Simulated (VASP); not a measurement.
# InP in VASP: settings compared

InP is run at these levels: PBE, r2SCAN; tasks: single point.

Everything below comes from runs of VASP 6.6.1. Logs are shortened: lines on timing, memory, paths and dates and some standing lists are left out, and cuts for length are marked.

**1. The cell of the first run**

It takes space group F-43m (No. 216, cubic). The conventional cell has a = 5.760 Å, b = 5.760 Å, c = 5.760 Å, α = 90.00°, β = 90.00°, γ = 90.00°. In (site symmetry -43m) has 4 P at 2.49 Å within 3.3 Å. P (site symmetry -43m) has 4 In at 2.49 Å within 3.3 Å.

**2. Single point, PBE (strain -2.5%)**

INCAR

```
PREC = Accurate
ENCUT = 520
EDIFF = 1E-6
ISMEAR = -1
SIGMA = 0.02
LREAL = False
LASPH = True
NELM = 60
ALGO = Normal
ISIF = 2
LWAVE = False
LCHARG = False
GGA = PE
NBANDS = 16
```

KPOINTS

```
Automatic mesh
0
Gamma
  8 8 8
```

POSCAR

```
InP
1.0
    0.0000000000      2.8799429557      2.8799429557
    2.8799429557      0.0000000000      2.8799429557
    2.8799429557      2.8799429557      0.0000000000
In P
1 1
Direct
    0.0000000000      0.0000000000      0.0000000000
    0.2500000000      0.2500000000      0.2500000000
```

Potentials or basis: VASP PAW PBE potentials, release 64 (In_d, P).

Run with:

```bash
> cat potpaw_PBE.64/In_d/POTCAR potpaw_PBE.64/P/POTCAR > POTCAR
> mpirun -np 1 vasp_std > vasp.out
```

OUTCAR:

```text
PREC = Accurate
   ENCUT = 520
   EDIFF = 1E-6
   ISMEAR = -1
   LREAL = False
   LASPH = True
   NELM = 60
   ISIF = 2
   GGA = PE

 ion  position               nearest neighbor table
   1  0.000  0.000  0.000-   2 2.49   2 2.49   2 2.49   2 2.49
   2  0.250  0.250  0.250-   1 2.49   1 2.49   1 2.49   1 2.49

  LATTYP: Found a face centered cubic cell.
 ALAT       =     5.7598859114

  Lattice vectors:

 A1 = (   0.0000000000,   2.8799429557,   2.8799429557)
 A2 = (   2.8799429557,   0.0000000000,   2.8799429557)
 A3 = (   2.8799429557,   2.8799429557,   0.0000000000)

Analysis of symmetry for initial positions (statically):
=====================================================================
 Subroutine PRICEL returns:
 Original cell was already a primitive cell.

 Routine SETGRP: Setting up the symmetry group for a
 face centered cubic supercell.

 Subroutine GETGRP returns: Found 24 space group operations
 (whereof 24 operations were pure point group operations)
 out of a pool of 48 trial point group operations.

The static configuration has the point symmetry T_d .

Analysis of symmetry for dynamics (positions and initial velocities):
=====================================================================
 Subroutine PRICEL returns:
 Original cell was already a primitive cell.

 Routine SETGRP: Setting up the symmetry group for a
 face centered cubic supercell.

 Subroutine GETGRP returns: Found 24 space group operations
 (whereof 24 operations were pure point group operations)
 out of a pool of 48 trial point group operations.

The dynamic configuration has the point symmetry T_d .

 Subroutine INISYM returns: Found 24 space group operations
 (whereof 24 operations are pure point group operations),
 and found     1 'primitive' translations

----------------------------------------------------------------------------------------

                                     Primitive cell

  volume of cell :      47.7729

  direct lattice vectors                    reciprocal lattice vectors
     0.000000000  2.879942956  2.879942956    -0.173614550  0.173614550  0.173614550
     2.879942956  0.000000000  2.879942956     0.173614550 -0.173614550  0.173614550
     2.879942956  2.879942956  0.000000000     0.173614550  0.173614550 -0.173614550

  length of vectors
     4.072854387  4.072854387  4.072854387     0.300709221  0.300709221  0.300709221
[... 73 lines left out ...]
   ISTART =      0    job   : 0-new  1-cont  2-samecut
   ICHARG =      2    charge: 1-file 2-atom 10-const
   ISPIN  =      1    spin polarized calculation?
   LNONCOLLINEAR =      F non collinear calculations
   LSORBIT =      F    spin-orbit coupling
   LASPH  =      T    aspherical Exc in radial PAW
   ENCUT  =  520.0 eV  38.22 Ry    6.18 a.u.   7.57  7.57  7.57*2*pi/ulx,y,z
   NELM   =     60;   NELMIN=  2; NELMDL= -5     # of ELM steps
   EDIFF  = 0.1E-05   stopping-criterion for ELM
   LREAL  =      F    real-space projection
   EDIFFG = 0.1E-04   stopping-criterion for IOM
   NSW    =      0    number of steps for IOM
   IBRION =     -1    ionic relax: 0-MD 1-quasi-New 2-CG
   NFREE  =      0    steps in history (QN), initial steepest desc. (CG)
   ISIF   =      2    stress and relaxation
   ISYM   =      2    0-nonsym 1-usesym 2-fastsym
   POTIM  = 0.5000    time-step for ionic-motion
   TEBEG  =    0.0;   TEEND  =   0.0 temperature during run
   PSTRESS=    0.0 pullay stress
   NELECT =      18.0000    total number of electrons
   NUPDOWN=      -1.0000    fix difference up-down
   EMIN   =  10.00;   EMAX   =-10.00  energy-range for DOS
   EFERMI =   0.00;   METHOD = LEGACY
   ISMEAR =    -1;   SIGMA  =   0.02  broadening in eV -4-tet -1-fermi 0-gaus
   EFERMI_NEDOS =   21; number of points for ismear=-14 and -15
   IALGO  =     38    algorithm
   IMIX   =      4    mixing-type and parameters
     AMIX     =   0.40;   BMIX     =  1.00
     AMIX_MAG =   1.60;   BMIX_MAG =  1.00
  volume/ion in A,a.u.               =      23.89       161.19
  Fermi-wavevector in a.u.,A,eV,Ry     =   1.182420  2.234450 19.022539  1.398117
  Thomas-Fermi vector in A             =   2.318675
   LORBIT       =      0    0 simple, 1 ext, 2 COOP (PROOUT), +10 PAW based schemes
   GGA     = PE    functional components
   LHFCALC =     F    Hartree Fock is set to
   AEXX    =    0.0000 exact exchange contribution
   IVDW    =     0    specifies the selected vdW correction
   LEPSILON=     F    determine dielectric tensor
   LRPA    =     F    only Hartree local field effects (RPA)
 non-spin polarized calculation
  energy-cutoff  :      520.00
  volume of cell :       47.77
 maximum number of plane-waves:      1305
   NGX = 15   NGY = 15   NGZ = 15

 number of electron      18.0000003 magnetization

 Free energy of the ion-electron system (eV)
  ---------------------------------------------------
  ext. energy  EPLUGINS =         0.00000000
  ---------------------------------------------------
  free energy    TOTEN  =        -8.29446581 eV

  energy without entropy =       -8.29446581  energy(sigma->0) =       -8.29446581

 E-fermi :   6.2390     XC(G=0):  -9.5169

 val. band max:        5.7791007492   @ k =   0.0000   0.0000   0.0000
 cond. band min:       6.7743623943   @ k =   0.0000   0.0000   0.0000
 fundamental gap:      0.9952616451
 Fermi energy:         6.2389535013

 k-point     1 :       0.0000    0.0000    0.0000
  band No.  band energies     occupation
      1      -8.5240      2.00000
      2      -8.5240      2.00000
      3      -8.5240      2.00000
      4      -8.3438      2.00000
      5      -8.3438      2.00000
      6      -6.1101      2.00000
[... 433 lines left out ...]
      3      -8.4423      2.00000
      4      -8.3510      2.00000
      5      -8.3284      2.00000
      6      -3.8578      2.00000
[... 8 lines left out ...]
     15      16.6206      0.00000
     16      17.3169      0.00000

 [... further k-points ...]
[... 5 lines left out ...]
  --------------------------------------------------------------------------------------
  -------------------------------------------------------------------------------------
  Total        2.2737481      2.2737481      2.2737481     -0.0000000      0.0000000     -0.0000000
  in kB       76.2555194     76.2555194     76.2555194     -0.0000000      0.0000000     -0.0000000
  external PRESSURE =      76.2555194 kB  Pullay stress =       0.0000000 kB

 VOLUME and BASIS-vectors are now :
 -----------------------------------------------------------------------------
  energy-cutoff  :      520.00
  volume of cell :       47.77
      direct lattice vectors                 reciprocal lattice vectors
     0.000000000  2.879942956  2.879942956    -0.173614550  0.173614550  0.173614550
     2.879942956  0.000000000  2.879942956     0.173614550 -0.173614550  0.173614550
     2.879942956  2.879942956  0.000000000     0.173614550  0.173614550 -0.173614550

 POSITION                                       TOTAL-FORCE (eV/Angst)
 -----------------------------------------------------------------------------------
      0.00000      0.00000      0.00000         0.000000      0.000000      0.000000
      1.43997      1.43997      1.43997        -0.000000     -0.000000     -0.000000
 -----------------------------------------------------------------------------------
    total drift:                               -0.000000     -0.000000     -0.000000

  FREE ENERGIE OF THE ION-ELECTRON SYSTEM (eV)
  ---------------------------------------------------
  free  energy   TOTEN  =        -8.2944658098 eV

  energy  without entropy=       -8.2944658098  energy(sigma->0) =       -8.29446581
```

stdout:

```text
POSCAR found type information on POSCAR InP
 POSCAR found :  2 types and       2 ions
 scaLAPACK will be used
 LDA part: xc-table for (Slater+PW92), standard interpolation
 POSCAR, INCAR and KPOINTS ok, starting setup
 FFT: planning ... GRIDC
 FFT: planning ... GRID_SOFT
 FFT: planning ... GRID
 WAVECAR not read
 entering main loop
```

Run time: 8.9 s. Hardware: 1 thread of Intel Xeon 6975P-C (Granite Rapids), shared host; peak memory 0.17 GiB.

Results:

```yaml
Free_energy: -8.2945 eV
Pressure: 7.6 GPa
Band_gap_on_the_k_mesh: 1.00 eV, direct
```

Caveat: the cell differs from its parent crystal (strain -2.5%); spin-orbit coupling is left out, which moves the levels of the heavy elements.

**3. Single point, r2SCAN (strain -2.5%)**

POSCAR is that of step 2.

INCAR.step1

```
SYSTEM = InP
  PREC = Accurate
  ENCUT = 520
  ISMEAR = 0
  SIGMA = 0.01
  LREAL = .False.
  LASPH = .True.
  NELM = 100
  NBANDS = 16
  GGA = PE
  ALGO = Normal
  EDIFF = 1E-4
  LWAVE = .True.
  LCHARG = .False.
```

INCAR.step2

```
SYSTEM = InP
  PREC = Accurate
  ENCUT = 520
  EDIFF = 1E-6
  ISMEAR = 0
  SIGMA = 0.01
  LREAL = .False.
  LASPH = .True.
  NELM = 100
  ALGO = Normal
  ISIF = 2
  LWAVE = .False.
  LCHARG = .False.
  METAGGA = R2SCAN
  LMIXTAU = .True.
  NBANDS = 16
  ISTART = 1
```

KPOINTS

```
regular mesh
0
Gamma
  8 8 8
  0 0 0
```

Potentials or basis: VASP PAW PBE potentials, release 64 (In_d, P).

Run with:

```bash
> cat potpaw_PBE.64/In_d/POTCAR potpaw_PBE.64/P/POTCAR > POTCAR
> cp INCAR.step1 INCAR
> mpirun -np 1 vasp_std > vasp.out
> cp INCAR.step2 INCAR
> mpirun -np 1 vasp_std > vasp.out
```

Run time: 36 s. Hardware: 1 thread of Intel Xeon 6975P-C (Granite Rapids), shared host; peak memory 0.17 GiB.

The run converged. Its results:

```
Free energy            : -32.2320 eV
Pressure               : 6.0 GPa
Band gap on the k mesh : 1.47 eV, direct
```

Levels at points of the mesh, in eV from the valence-band top:
```tsv
k point	band 6	band 7	band 8	band 9	band 10	band 11	band 12	band 13
(0.00, 0.00, 0.00)	-12.38	0.00	0.00	0.00	1.47	4.43	4.43	4.43
(0.50, 0.00, 0.00)	-10.39	-6.18	-1.09	-1.09	2.00	5.16	5.16	7.66
(0.50, 0.50, 0.00)	-9.65	-6.12	-2.60	-2.60	1.92	2.54	10.26	10.68
```

Caveat: the cell differs from its parent crystal (strain -2.5%); the PAW data sets were made with another functional, which shifts forces and pressure a little; spin-orbit coupling is left out, which moves the levels of the heavy elements.

**4. Single point, PBE (uniaxial x strain +2.5%)**

INCAR

```
SYSTEM = InP
  ALGO = Normal
  EDIFF = 1E-6
  ENCUT = 520
  GGA = PE
  ISIF = 2
  ISMEAR = -1
  LASPH = .True.
  LCHARG = .True.
  LELF = .True.
  LREAL = .False.
  LVHAR = .True.
  LWAVE = .False.
  NBANDS = 16
  NELM = 100
  PREC = Accurate
  SIGMA = 0.02
```

KPOINTS

```
k-points
0
Gamma
  8 8 8
  0 0 0
```

POSCAR

```
InP
1.0
    0.0000000000      2.9537876469      2.9537876469
    3.0276323381      0.0000000000      2.9537876469
    3.0276323381      2.9537876469      0.0000000000
In P
1 1
Direct
    0.0000000000      0.0000000000      0.0000000000
    0.2500000000      0.2500000000      0.2500000000
```

Run with:

```bash
> cat potpaw_PBE.64/In_d/POTCAR potpaw_PBE.64/P/POTCAR > POTCAR
> mpirun -np 1 vasp_std > vasp.out
```

Wall time 14 s (1 thread of Intel Xeon 6975P-C (Granite Rapids), shared host); peak memory 0.2 GiB.

The run converged. Its results:

```
Free energy            : -8.4033 eV
Pressure               : 0.0 GPa
Band gap on the k mesh : 0.41 eV, direct
```

Stress tensor (GPa, compression positive):
```
-0.69  0.00  0.00
 0.00  0.37  0.00
 0.00  0.00  0.37
```

Levels at points of the mesh, in eV from the valence-band top:
| k point | band 6 | band 7 | band 8 | band 9 | band 10 | band 11 | band 12 | band 13 |
| --- | --- | --- | --- | --- | --- | --- | --- | --- |
| (0.00, 0.00, 0.00) | -11.23 | -0.12 | 0.00 | 0.00 | 0.41 | 4.04 | 4.04 | 4.08 |
| (0.50, 0.00, 0.00) | -9.66 | -5.52 | -1.02 | -0.86 | 1.34 | 4.70 | 4.84 | 6.96 |
| (0.50, 0.50, 0.00) | -9.04 | -5.53 | -2.25 | -2.24 | 1.76 | 2.15 | 8.95 | 9.13 |
| (0.00, 0.50, 0.50) | -9.12 | -5.68 | -2.11 | -2.11 | 1.89 | 2.37 | 8.72 | 9.24 |

Caveat: the cell differs from its parent crystal (uniaxial x strain +2.5%); spin-orbit coupling is left out, which moves the levels of the heavy elements.

**5. Single point, PBE (epitaxial 111 strain -0.5%)**

INCAR

```
SYSTEM = InP
PREC     = Accurate       ! precision mode
ENCUT    = 520            ! plane-wave cutoff, eV
EDIFF    = 1E-7           ! SCF threshold, eV
ISMEAR   = -1             ! smearing method
SIGMA    = 0.02           ! smearing width, eV
LREAL    = .False.        ! projectors in reciprocal space
LASPH    = .True.         ! aspherical terms in the spheres
NELM     = 60             ! most SCF steps
ALGO     = Normal         ! electronic algorithm
ISIF     = 2              ! what is computed and relaxed
LWAVE    = .False.        ! write WAVECAR
LCHARG   = .False.        ! write CHGCAR
GGA      = PE             ! functional
NBANDS   = 16             ! bands
```

KPOINTS

```
Automatic mesh
0
Gamma
  8 8 8
  0 0 0
```

POSCAR

```
InP
1.0
    0.0158530838      2.9548717924      2.9548717924
    2.9548717924      0.0158530838      2.9548717924
    2.9548717924      2.9548717924      0.0158530838
In P
1 1
Direct
    0.0004865030      0.0004865030      0.0004865030
    0.2495134970      0.2495134970      0.2495134970
```

Potentials or basis: VASP PAW PBE potentials, release 64 (In_d, P).

Run with:

```bash
> cat potpaw_PBE.64/In_d/POTCAR potpaw_PBE.64/P/POTCAR > POTCAR
> mpirun -np 1 vasp_std > vasp.out
```

OUTCAR:

```text
SYSTEM = InP
   PREC = Accurate
   ENCUT = 520
   EDIFF = 1E-7
   ISMEAR = -1
   LREAL = .False.
   LASPH = .True.
   NELM = 60
   ISIF = 2
   GGA = PE

 ion  position               nearest neighbor table
   1  0.000  0.000  0.000-   2 2.55   2 2.55   2 2.55   2 2.56
   2  0.250  0.250  0.250-   1 2.55   1 2.55   1 2.55   1 2.56

  LATTYP: Found a trigonal (rhomboedric) cell.
 ALAT       =     4.1788498345
 COS(alpha) =     0.5053577935

  Lattice vectors:

 A1 = (   0.0158530838,   2.9548717924,   2.9548717924)
 A2 = (   2.9548717924,   0.0158530838,   2.9548717924)
 A3 = (   2.9548717924,   2.9548717924,   0.0158530838)

Analysis of symmetry for initial positions (statically):
=====================================================================
 Subroutine PRICEL returns:
 Original cell was already a primitive cell.

 Routine SETGRP: Setting up the symmetry group for a
 trigonal (rhombohedral) supercell.

 Subroutine GETGRP returns: Found  6 space group operations
 (whereof  6 operations were pure point group operations)
 out of a pool of 12 trial point group operations.
[... 156 lines left out ...]
  ext. energy  EPLUGINS =         0.00000000
  ---------------------------------------------------
  free energy    TOTEN  =        -8.39459917 eV

  energy without entropy =       -8.39459917  energy(sigma->0) =       -8.39459917

 E-fermi :   5.3335     XC(G=0):  -9.2085

 val. band max:        5.0258367944   @ k =   0.0000   0.0000   0.0000
 cond. band min:       5.6265982240   @ k =   0.0000   0.0000   0.0000
 fundamental gap:      0.6007614296
 Fermi energy:         5.3334600080

 k-point     1 :       0.0000    0.0000    0.0000
  band No.  band energies     occupation
      1      -9.1464      2.00000
      2      -9.1464      2.00000
      3      -9.1461      2.00000
      4      -9.0025      2.00000
      5      -9.0025      2.00000
      6      -6.3960      2.00000
[... 433 lines left out ...]
      3      -9.1122      2.00000
      4      -9.0045      2.00000
      5      -8.9947      2.00000
      6      -5.3954      2.00000
[... 8 lines left out ...]
     15      14.5873      0.00000
     16      15.2746      0.00000

 [... further k-points ...]
[... 5 lines left out ...]
  --------------------------------------------------------------------------------------
  -------------------------------------------------------------------------------------
  Total        0.6636239      0.6636239      0.6636239     -0.0713470     -0.0713470     -0.0713470
  in kB       20.7728381     20.7728381     20.7728381     -2.2333135     -2.2333135     -2.2333135
  external PRESSURE =      20.7728381 kB  Pullay stress =       0.0000000 kB

 VOLUME and BASIS-vectors are now :
 -----------------------------------------------------------------------------
  energy-cutoff  :      520.00
  volume of cell :       51.18
      direct lattice vectors                 reciprocal lattice vectors
     0.015853084  2.954871792  2.954871792    -0.170579955  0.169669666  0.169669666
     2.954871792  0.015853084  2.954871792     0.169669666 -0.170579955  0.169669666
     2.954871792  2.954871792  0.015853084     0.169669666  0.169669666 -0.170579955

 POSITION                                       TOTAL-FORCE (eV/Angst)
 -----------------------------------------------------------------------------------
      0.00288      0.00288      0.00288        -0.002459     -0.002459     -0.002459
      1.47852      1.47852      1.47852         0.002459      0.002459      0.002459
 -----------------------------------------------------------------------------------
    total drift:                               -0.000048     -0.000048     -0.000048

  FREE ENERGIE OF THE ION-ELECTRON SYSTEM (eV)
  ---------------------------------------------------
  free  energy   TOTEN  =        -8.3945991721 eV

  energy  without entropy=       -8.3945991710  energy(sigma->0) =       -8.39459917
```

It took 18 s on 1 thread of Intel Xeon 6975P-C (Granite Rapids), shared host; peak memory 0.2 GiB.

Results:

```yaml
Free_energy: -8.3946 eV
Pressure: 2.1 GPa
Largest_force: 0.004 eV/Å
Band_gap_on_the_k_mesh: 0.60 eV, direct
```

Forces on the atoms (eV/Å):
```
In  -0.002 -0.002 -0.002
P    0.002  0.002  0.002
```

Levels at points of the mesh, in eV from the valence-band top:
```csv
k point,band 5,band 6,band 7,band 8,band 9,band 10,band 11,band 12,band 13,band 14
"(0.00, 0.00, 0.00)",-14.03,-11.42,-0.05,0.00,0.00,0.60,4.02,4.10,4.10,8.49
"(0.50, 0.00, 0.00)",-14.01,-9.74,-5.65,-0.99,-0.96,1.42,4.77,4.78,7.05,9.39
"(0.50, 0.50, 0.00)",-14.00,-9.12,-5.70,-2.31,-2.25,1.77,2.25,9.08,9.46,9.48
"(0.50, 0.50, 0.50)",-14.02,-9.78,-5.68,-0.93,-0.93,1.51,4.83,4.83,7.06,9.37
```

Caveat: the cell differs from its parent crystal (epitaxial 111 strain -0.5%); spin-orbit coupling is left out, which moves the levels of the heavy elements.

**6. The runs side by side**

| level | cell | smearing | gap on the mesh (eV) | pressure (GPa) |
| --- | --- | --- | --- | --- |
| PBE | a = 4.073 Å, angles 60.0°, 2 atoms | fermi-dirac 0.02 eV | 1.00 | 7.6 |
| r2SCAN | a = 4.073 Å, angles 60.0°, 2 atoms | gaussian 0.01 eV | 1.47 | 6.0 |
| PBE | a = 4.177, b = 4.230, c = 4.230 Å, angles 59.2, 60.4, 60.4°, 2 atoms | fermi-dirac 0.02 eV | 0.41 | 0.0 |
| PBE | a = 4.179 Å, angles 59.6°, 2 atoms | fermi-dirac 0.02 eV | 0.60 | 2.1 |

Alike in all rows: task single point; potentials or basis VASP PAW PBE potentials, release 64 (In_d, P); no spin polarisation; k mesh 8 × 8 × 8; cutoff (eV) 520.

Caveats: spin-orbit coupling is left out, which moves the levels of the heavy elements; the PAW data sets were made with another functional, which shifts forces and pressure a little (some runs).

Absolute energies hang on the potentials; compare differences alone.
